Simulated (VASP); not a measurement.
# TiBe7O8 (P3m1) in VASP: further runs

The runs below take TiBe7O8 through single point, with PBEsol+U.

Program: VASP 6.6.1. These are calculated values, not measurements. Logs are shortened: lines on timing, memory, paths and dates and some standing lists are left out, and cuts for length are marked.

### Step 1. The cell of the first run

Symmetry: P3m1, No. 156, trigonal system. The conventional cell has a = 5.397 Å, b = 5.397 Å, c = 4.378 Å, α = 90.00°, β = 90.00°, γ = 120.00°. Ti (site symmetry 3m) has 5 O at 1.91 to 2.40 Å within 2.5 Å. Be (site symmetry m) has 4 O at 1.56 to 1.67 Å within 2.1 Å. Within 2.1 Å of Be (site symmetry m) lie 4 O at 1.56 to 1.65 Å. Be (site symmetry 3m) has 4 O at 1.64 to 1.65 Å within 2.2 Å. Within 2.2 Å of O (site symmetry 3m) lie 3 Be at 1.62 Å and 1 Ti at 1.98 Å. O (site symmetry m) has 4 Be at 1.64 to 1.65 Å within 2.2 Å. O (site symmetry m) has 3 Be at 1.56 Å and 1 Ti at 1.91 Å within 2.1 Å. Within 2.2 Å of O (site symmetry 3m) lie 4 Be at 1.65 to 1.67 Å.

### Step 2. Single point, PBEsol+U, collinear spin, ferromagnetic start

Input file INCAR:

```
  PREC = Accurate
  ENCUT = 600
  EDIFF = 1E-6
  ISMEAR = 0
  SIGMA = 0.05
  LREAL = F
  LASPH = T
  NELM = 200
  ALGO = Normal
  ISIF = 2
  LWAVE = F
  LCHARG = T
  ISPIN = 2
  MAGMOM = 2 0 0 0 0 0 0 0 0 0 0 0 0 0 0 0
  LORBIT = 11
  LMAXMIX = 4
  LDAU = T
  LDAUTYPE = 2
  LDAUL = 2 -1 -1
  LDAUU = 3 0 0
  LDAUJ = 0 0 0
  LDAUPRINT = 1
  GGA = PS
  LELF = T
  LVHAR = T
  NBANDS = 55
  GGA_COMPAT = F
```

Input file KPOINTS:

```
Automatic mesh
0
Gamma
  4 4 4
```

Input file POSCAR:

```
TiBe7O8
1.0
    5.3966032000      0.0000000000      0.0000000000
   -2.6983016000      4.6735954000      0.0000000000
    0.0000000000      0.0000000000      4.3776000000
Ti Be O
1 7 8
Direct
    0.1666666667      0.3333333333      0.0250078772
    0.1708964507      0.8354482253      0.9909409859
    0.6645517747      0.3291035493      0.9909409859
    0.6645517747      0.8354482253      0.9909409859
    0.3397240829      0.1602759171      0.5051566331
    0.3397240829      0.6794481658      0.5051566331
    0.8205518342      0.1602759171      0.5051566331
    0.8333333333      0.6666666667      0.4914454792
    0.1666666667      0.3333333333      0.4762251074
    0.1636412869      0.8318206435      0.3646772222
    0.6681793565      0.3363587131      0.3646772222
    0.6681793565      0.8318206435      0.3646772222
    0.3565142533      0.1434857467      0.8607297056
    0.3565142533      0.7130285066      0.8607297056
    0.7869714934      0.1434857467      0.8607297056
    0.8333333333      0.6666666667      0.8676078961
```

Potentials or basis: VASP PAW PBE potentials, release 64 (Ti_sv, Be, O).

On the command line:

```sh
$ cat potpaw_PBE.64/Ti_sv/POTCAR potpaw_PBE.64/Be/POTCAR potpaw_PBE.64/O/POTCAR > POTCAR
$ mpirun -np 1 vasp_std > vasp.out
```

OUTCAR:

```text
PREC = Accurate
   ENCUT = 600
   EDIFF = 1E-6
   ISMEAR = 0
   LREAL = F
   LASPH = T
   NELM = 200
   ISIF = 2
   ISPIN = 2
   LORBIT = 11
   GGA = PS

 ion  position               nearest neighbor table
   1  0.167  0.333  0.025-  14 1.91  13 1.91  15 1.91   9 1.98   9 2.40   6 2.65   5 2.65   7 2.65

   2  0.171  0.835  0.991-  13 1.56  14 1.56  10 1.64  16 1.67
   3  0.665  0.329  0.991-  15 1.56  13 1.56  11 1.64  16 1.67
   4  0.665  0.835  0.991-  15 1.56  14 1.56  12 1.64  16 1.67
   5  0.340  0.160  0.505-  13 1.56   9 1.62  10 1.65  11 1.65   1 2.65
   6  0.340  0.679  0.505-  14 1.56   9 1.62  12 1.65  10 1.65   1 2.65
   7  0.821  0.160  0.505-  15 1.56   9 1.62  12 1.65  11 1.65   1 2.65
   8  0.833  0.667  0.491-  11 1.64  12 1.64  10 1.64  16 1.65
   9  0.167  0.333  0.476-   6 1.62   5 1.62   7 1.62   1 1.98   1 2.40
  10  0.164  0.832  0.365-   2 1.64   8 1.64   5 1.65   6 1.65
  11  0.668  0.336  0.365-   3 1.64   8 1.64   5 1.65   7 1.65
  12  0.668  0.832  0.365-   4 1.64   8 1.64   7 1.65   6 1.65
  13  0.357  0.143  0.861-   2 1.56   3 1.56   5 1.56   1 1.91
  14  0.357  0.713  0.861-   2 1.56   4 1.56   6 1.56   1 1.91
  15  0.787  0.143  0.861-   4 1.56   3 1.56   7 1.56   1 1.91
  16  0.833  0.667  0.868-   8 1.65   3 1.67   4 1.67   2 1.67

  LATTYP: Found a hexagonal cell.
 ALAT       =     5.3966032000
 C/A-ratio  =     0.8111769270

  Lattice vectors:

 A1 = (   5.3966032000,   0.0000000000,   0.0000000000)
 A2 = (  -2.6983016000,   4.6735954000,   0.0000000000)
 A3 = (   0.0000000000,   0.0000000000,   4.3776000000)

Analysis of symmetry for initial positions (statically):
=====================================================================
 Subroutine PRICEL returns:
 Original cell was already a primitive cell.

 Routine SETGRP: Setting up the symmetry group for a
 hexagonal supercell.

 Subroutine GETGRP returns: Found  6 space group operations
 (whereof  2 operations were pure point group operations)
 out of a pool of 24 trial point group operations.

The static configuration has the point symmetry C_1h.
 The point group associated with its full space group is C_3v.

Analysis of symmetry for dynamics (positions and initial velocities):
=====================================================================
 Subroutine PRICEL returns:
 Original cell was already a primitive cell.

 Routine SETGRP: Setting up the symmetry group for a
 hexagonal supercell.

 Subroutine GETGRP returns: Found  6 space group operations
 (whereof  2 operations were pure point group operations)
 out of a pool of 24 trial point group operations.

The dynamic configuration has the point symmetry C_1h.
 The point group associated with its full space group is C_3v.

Analysis of structural, dynamic, and magnetic symmetry:
=====================================================================
 Subroutine PRICEL returns:
 Original cell was already a primitive cell.

 Routine SETGRP: Setting up the symmetry group for a
 hexagonal supercell.

 Subroutine GETGRP returns: Found  6 space group operations
 (whereof  2 operations were pure point group operations)
 out of a pool of 24 trial point group operations.

The overall configuration has the point symmetry C_1h.
 The point group associated with its full space group is C_3v.

 Subroutine INISYM returns: Found  6 space group operations
 (whereof  2 operations are pure point group operations),
 and found     1 'primitive' translations

----------------------------------------------------------------------------------------

                                     Primitive cell

  volume of cell :     110.4098

  direct lattice vectors                    reciprocal lattice vectors
     5.396603200  0.000000000  0.000000000     0.185301747  0.106984015  0.000000000
    -2.698301600  4.673595400  0.000000000     0.000000000  0.213968030  0.000000000
     0.000000000  0.000000000  4.377600000     0.000000000  0.000000000  0.228435673

  length of vectors
     5.396603200  5.396603143  4.377600000     0.213968028  0.213968030  0.228435673

  position of ions in fractional coordinates (direct lattice)
     0.166666667  0.333333333  0.025007877
     0.170896451  0.835448225  0.990940986
     0.664551775  0.329103549  0.990940986
     0.664551775  0.835448225  0.990940986
[... 101 lines left out ...]
   PSTRESS=    0.0 pullay stress
   NELECT =      74.0000    total number of electrons
   NUPDOWN=      -1.0000    fix difference up-down
   EMIN   =  10.00;   EMAX   =-10.00  energy-range for DOS
   EFERMI =   0.00;   METHOD = LEGACY
   ISMEAR =     0;   SIGMA  =   0.05  broadening in eV -4-tet -1-fermi 0-gaus
   EFERMI_NEDOS =   21; number of points for ismear=-14 and -15
   IALGO  =     38    algorithm
   IMIX   =      4    mixing-type and parameters
     AMIX     =   0.40;   BMIX     =  1.00
     AMIX_MAG =   1.60;   BMIX_MAG =  1.00
  volume/ion in A,a.u.               =       6.90        46.57
  Fermi-wavevector in a.u.,A,eV,Ry     =   1.432681  2.707375 27.926978  2.052575
  Thomas-Fermi vector in A             =   2.552282
   LORBIT       =     11    0 simple, 1 ext, 2 COOP (PROOUT), +10 PAW based schemes
 LDA+U is selected, type is set to LDAUTYPE =  2
   angular momentum for each species LDAUL =     2   -1   -1
   U (eV)           for each species LDAUU =   3.0  0.0  0.0
   J (eV)           for each species LDAUJ =   0.0  0.0  0.0
   GGA     = PS    functional components
   LHFCALC =     F    Hartree Fock is set to
   AEXX    =    0.0000 exact exchange contribution
   IVDW    =     0    specifies the selected vdW correction
   LEPSILON=     F    determine dielectric tensor
   LRPA    =     F    only Hartree local field effects (RPA)
 spin polarized calculation
 Gauss-broadening in eV      SIGMA  =   0.05
  energy-cutoff  :      600.00
  volume of cell :      110.41
 maximum number of plane-waves:      3738
 NGX is ok and might be reduce to    48
   NGX = 21   NGY = 21   NGZ = 17

atom =   1  type =  1  l = 2

 onsite density matrix

spin component  1

  0.3905  0.0000 -0.0000 -0.3309  0.0000
  0.0000  0.5537  0.0000  0.0000 -0.3309
 -0.0000  0.0000  0.1086  0.0000 -0.0000
 -0.3309  0.0000  0.0000  0.5537 -0.0000
  0.0000 -0.3309 -0.0000 -0.0000  0.3905

spin component  2

  0.0819 -0.0000 -0.0000  0.0411  0.0000
 -0.0000  0.0645 -0.0000  0.0000  0.0411
 -0.0000 -0.0000  0.0969  0.0000 -0.0000
  0.0411  0.0000  0.0000  0.0645  0.0000
  0.0000  0.0411 -0.0000  0.0000  0.0819

 occupancies and eigenvectors

  o =  0.0312  v =  0.0000  0.0000  0.0000  0.0000  0.0000  0.0000 -0.7768  0.0000 -0.0000  0.6297      0.0000  0.0000  0.0000  0.0000  0.0000  0.0000  0.0000  0.0000  0.0000  0.0000
  o =  0.0312  v =  0.0000  0.0000  0.0000  0.0000  0.0000 -0.6297 -0.0000  0.0000  0.7768  0.0000      0.0000  0.0000  0.0000  0.0000  0.0000  0.0000  0.0000  0.0000  0.0000  0.0000
  o =  0.0969  v =  0.0000  0.0000  0.0000  0.0000  0.0000  0.0000  0.0000  1.0000  0.0000  0.0000      0.0000  0.0000  0.0000  0.0000  0.0000  0.0000  0.0000  0.0000  0.0000  0.0000
  o =  0.1086  v =  0.0000  0.0000  1.0000 -0.0000  0.0000  0.0000  0.0000  0.0000  0.0000  0.0000      0.0000  0.0000  0.0000  0.0000  0.0000  0.0000  0.0000  0.0000  0.0000  0.0000
  o =  0.1152  v =  0.0000  0.0000  0.0000  0.0000  0.0000  0.0000 -0.6297  0.0000  0.0000 -0.7768      0.0000  0.0000  0.0000  0.0000  0.0000  0.0000  0.0000  0.0000  0.0000  0.0000
  o =  0.1152  v =  0.0000  0.0000  0.0000  0.0000  0.0000  0.7768  0.0000 -0.0000  0.6297  0.0000      0.0000  0.0000  0.0000  0.0000  0.0000  0.0000  0.0000  0.0000  0.0000  0.0000
  o =  0.1314  v =  0.0000 -0.6167  0.0000 -0.0000 -0.7872  0.0000  0.0000  0.0000  0.0000  0.0000      0.0000  0.0000  0.0000  0.0000  0.0000  0.0000  0.0000  0.0000  0.0000  0.0000
  o =  0.1314  v = -0.7872  0.0000 -0.0000 -0.6167  0.0000  0.0000  0.0000  0.0000  0.0000  0.0000      0.0000  0.0000  0.0000  0.0000  0.0000  0.0000  0.0000  0.0000  0.0000  0.0000
  o =  0.8129  v =  0.0000 -0.7872 -0.0000  0.0000  0.6167  0.0000  0.0000  0.0000  0.0000  0.0000      0.0000  0.0000  0.0000  0.0000  0.0000  0.0000  0.0000  0.0000  0.0000  0.0000
  o =  0.8129  v = -0.6167  0.0000  0.0000  0.7872 -0.0000  0.0000  0.0000  0.0000  0.0000  0.0000      0.0000  0.0000  0.0000  0.0000  0.0000  0.0000  0.0000  0.0000  0.0000  0.0000

 number of electron      73.9999996 magnetization       2.0000456

 Free energy of the ion-electron system (eV)
  ---------------------------------------------------
  ext. energy  EPLUGINS =         0.00000000
  ---------------------------------------------------
  free energy    TOTEN  =      -115.95151582 eV

  energy without entropy =     -115.95151582  energy(sigma->0) =     -115.95151582

 E-fermi :   9.8625     XC(G=0): -11.9286

 val. band max:        9.5800076311   @ k =   0.5000   0.0000   0.5000
 cond. band min:      11.0734575504   @ k =   0.0000   0.0000   0.0000
 fundamental gap:      1.4934499192
 Fermi energy:         9.8625377835

 spin component 1

 k-point     1 :       0.0000    0.0000    0.0000
  band No.  band energies     occupation
      1     -47.3270      1.00000
      2     -24.0363      1.00000
      3     -24.0363      1.00000
      4     -23.9868      1.00000
      5     -14.2970      1.00000
      6     -12.5341      1.00000
[... 665 lines left out ...]
     48      16.1451      0.00000
     49      16.7132      0.00000
 Fermi energy:         9.8625377835

 spin component 2

 k-point     1 :       0.0000    0.0000    0.0000
  band No.  band energies     occupation
      1     -45.8514      1.00000
      2     -22.6081      1.00000
      3     -22.5580      1.00000
      4     -22.5580      1.00000
      5     -14.2604      1.00000
      6     -12.5057      1.00000
[... 665 lines left out ...]
     48      16.5050      0.00000
     49      17.0944      0.00000
 [bands above 49 left out]

------------------------ aborting loop because EDIFF is reached ----------------------------------------

  FORCE on cell =-STRESS in cart. coord.  units (eV):
  Direction    XX          YY          ZZ          XY          YZ          ZX
  --------------------------------------------------------------------------------------
  -------------------------------------------------------------------------------------
  Total       19.6630522     19.6630516     17.1044538     -0.0000000      0.0000000      0.0000000
  in kB      285.3342071    285.3341991    248.2059095     -0.0000000      0.0000000      0.0000000
  external PRESSURE =     272.9581053 kB  Pullay stress =       0.0000000 kB

 VOLUME and BASIS-vectors are now :
 -----------------------------------------------------------------------------
  energy-cutoff  :      600.00
  volume of cell :      110.41
      direct lattice vectors                 reciprocal lattice vectors
     5.396603200  0.000000000  0.000000000     0.185301747  0.106984015  0.000000000
    -2.698301600  4.673595400  0.000000000     0.000000000  0.213968030  0.000000000
     0.000000000  0.000000000  4.377600000     0.000000000  0.000000000  0.228435673

 POSITION                                       TOTAL-FORCE (eV/Angst)
 -----------------------------------------------------------------------------------
      0.00000      1.55787      0.10947        -0.000000      0.000000      0.127925
     -1.33203      3.90455      4.33794        -0.034802     -0.020093      0.036380
      2.69830      1.53810      4.33794         0.000000      0.040185      0.036380
      1.33203      3.90455      4.33794         0.034802     -0.020093      0.036380
      1.40088      0.74906      2.21137         0.001414     -0.000816     -0.042886
      0.00000      3.17547      2.21137        -0.000000      0.001632     -0.042886
[... 8 lines left out ...]
      3.85981      0.67059      3.76793        -0.151808     -0.087647     -0.088750
      2.69830      3.11573      3.79804        -0.000000      0.000000     -0.010839
 -----------------------------------------------------------------------------------
    total drift:                                0.000003     -0.000002      0.001017

  FREE ENERGIE OF THE ION-ELECTRON SYSTEM (eV)
  ---------------------------------------------------
  free  energy   TOTEN  =      -115.9515158210 eV

  energy  without entropy=     -115.9515158210  energy(sigma->0) =     -115.95151582

 total charge

# of ion       s       p       d       tot
------------------------------------------
    1        2.196   6.191   2.354  10.740
    2        0.480   0.970   0.000   1.450
    3        0.480   0.970   0.000   1.450
    4        0.480   0.970   0.000   1.450
    5        0.460   0.911   0.000   1.371
    6        0.460   0.911   0.000   1.371
[... 8 lines left out ...]
   15        1.550   3.731   0.000   5.281
   16        1.534   3.633   0.000   5.167
--------------------------------------------------
tot         17.790  42.133   2.354  62.277

 magnetization (x)

# of ion       s       p       d       tot
------------------------------------------
    1        0.011   0.011   1.596   1.619
    2        0.001   0.006   0.000   0.007
    3        0.001   0.006   0.000   0.007
    4        0.001   0.006   0.000   0.007
    5        0.002   0.007   0.000   0.009
    6        0.002   0.007   0.000   0.009
[... 8 lines left out ...]
   15       -0.000   0.009   0.000   0.008
   16        0.000   0.001   0.000   0.002
--------------------------------------------------
tot          0.022   0.097   1.596   1.716
```

It took 5.1 min on 1 thread of Intel Xeon Platinum 8259CL at 2.50GHz (Skylake/Cascade Lake), shared host; peak memory 0.41 GiB.

What came out:

| Quantity | Value |
| --- | --- |
| Free energy | -115.9515 eV |
| Pressure | 27.3 GPa |
| Largest force | 0.196 eV/Å |
| Band gap on the k mesh | 1.49 eV, indirect (least direct gap 1.81 eV) |
| Net moment | 2.00 μB per cell |
| Site moments | Ti +1.62; Be +0.01, +0.00; O +0.01, +0.00 μB |
| Valence electrons inside the program's atomic spheres | Ti 10.74; Be 1.45, 1.37, 1.30; O 5.21, 5.18, 5.28, 5.17 |

Forces on the atoms (eV/Å):
```
Ti   0.000  0.000  0.128
Be  -0.035 -0.020  0.036
Be   0.000  0.040  0.036
Be   0.035 -0.020  0.036
Be   0.001 -0.001 -0.043
Be   0.000  0.002 -0.043
Be  -0.001 -0.001 -0.043
Be   0.000  0.000 -0.018
O    0.000  0.000  0.171
O    0.006  0.003  0.005
O    0.000 -0.007  0.005
O   -0.006  0.003  0.005
O    0.152 -0.088 -0.089
O    0.000  0.175 -0.089
O   -0.152 -0.088 -0.089
O    0.000  0.000 -0.011
```

Stress tensor (GPa, compression positive):
```
28.53  0.00  0.00
 0.00 28.53  0.00
 0.00  0.00 24.82
```

Eigenvalues of the final occupation matrices:
```tsv
site	spin	trace	eigenvalues
site 1 d	1	2.00	0.11 0.13 0.13 0.81 0.81
site 1 d	2	0.39	0.03 0.03 0.10 0.12 0.12
```

Caveat: the PAW data sets were made with another functional, which shifts forces and pressure a little. The state reached can hang on the start; a lower one may exist.

### Step 3. Single point, PBEsol+U, collinear spin

Input file INCAR:

```
SYSTEM = TiBe7O8
PREC = Accurate
ENCUT = 600
EDIFF = 1E-6
ISMEAR = 0
SIGMA = 0.05
LREAL = .FALSE.
LASPH = .TRUE.
NELM = 200
ALGO = Normal
ISIF = 2
LWAVE = .FALSE.
LCHARG = .TRUE.
ISPIN = 2
MAGMOM = 1.28 0 0 0 0 0 0 0 0.01 0 0 0 0.01 0.01 0.01 0
LORBIT = 11
LMAXMIX = 4
LDAU = .TRUE.
LDAUTYPE = 2
LDAUL = 2 -1 -1
LDAUU = 3 0 0
LDAUJ = 0 0 0
LDAUPRINT = 1
GGA = PS
LELF = .TRUE.
LVHAR = .TRUE.
NBANDS = 55
GGA_COMPAT = .FALSE.
```

Input file KPOINTS:

```
Automatic mesh
0
G
  4 4 4
  0 0 0
```

POSCAR is that of step 2.

Potentials or basis: VASP PAW PBE potentials, release 64 (Ti_sv, Be, O).

On the command line:

```sh
$ cat potpaw_PBE.64/Ti_sv/POTCAR potpaw_PBE.64/Be/POTCAR potpaw_PBE.64/O/POTCAR > POTCAR
$ mpirun -np 1 vasp_std > vasp.out
```

It took 5.4 min on 1 thread of Intel Xeon Platinum 8259CL at 2.50GHz (Skylake/Cascade Lake), shared host; peak memory 0.41 GiB.

The run converged. Its results:

```
Free energy                                           : -115.9515 eV
Pressure                                              : 27.3 GPa
Largest force                                         : 0.196 eV/Å
Band gap on the k mesh                                : 1.49 eV, indirect (least direct gap 1.81 eV)
Net moment                                            : 2.00 μB per cell
Site moments                                          : Ti +1.62; Be +0.01, +0.00; O +0.01, +0.00 μB
Valence electrons inside the program's atomic spheres : Ti 10.74; Be 1.45, 1.37, 1.30; O 5.21, 5.18, 5.28, 5.17
```

Forces in eV/Å, atoms in the order of the input:
```
Ti   0.000  0.000  0.128
Be  -0.035 -0.020  0.036
Be   0.000  0.040  0.036
Be   0.035 -0.020  0.036
Be   0.001 -0.001 -0.043
Be   0.000  0.002 -0.043
Be  -0.001 -0.001 -0.043
Be   0.000  0.000 -0.018
O    0.000  0.000  0.171
O    0.006  0.003  0.005
O    0.000 -0.007  0.005
O   -0.006  0.003  0.005
O    0.152 -0.088 -0.089
O    0.000  0.175 -0.089
O   -0.152 -0.088 -0.089
O    0.000  0.000 -0.011
```

Stress tensor (GPa, compression positive):
```
28.53  0.00  0.00
 0.00 28.53  0.00
 0.00  0.00 24.82
```

Levels at points of the mesh, in eV from the valence-band top:
Spin up:
```tsv
k point	band 35	band 36	band 37	band 38	band 39	band 40	band 41	band 42
(0.00, 0.00, 0.00)	-5.10	-5.10	-0.38	-0.38	1.49	2.27	2.27	2.92
(0.50, 0.00, 0.00)	-5.09	-5.07	-0.40	-0.03	1.99	2.23	2.65	3.74
(0.00, 0.00, 0.50)	-5.10	-5.10	-0.32	-0.32	1.97	1.97	2.01	3.62
(0.50, 0.00, 0.50)	-4.95	-4.93	-0.21	0.00	1.81	2.31	2.63	4.51
```
Spin down:
```csv
k point,band 33,band 34,band 35,band 36,band 37,band 38,band 39,band 40
"(0.00, 0.00, 0.00)",-5.65,-5.21,-5.01,-5.01,1.83,2.69,2.69,2.96
"(0.50, 0.00, 0.00)",-5.74,-5.72,-4.97,-4.93,2.54,2.74,2.82,3.42
"(0.00, 0.00, 0.50)",-5.94,-5.94,-4.99,-4.99,2.38,2.38,2.50,3.03
"(0.50, 0.00, 0.50)",-6.47,-6.06,-4.86,-4.82,2.37,2.89,3.06,3.24
```

Eigenvalues of the final occupation matrices:
```csv
site,spin,trace,eigenvalues
site 1 d,1,2.00,0.11 0.13 0.13 0.81 0.81
site 1 d,2,0.39,0.03 0.03 0.10 0.12 0.12
```

Caveat: the PAW data sets were made with another functional, which shifts forces and pressure a little. A k mesh can miss the band edges.
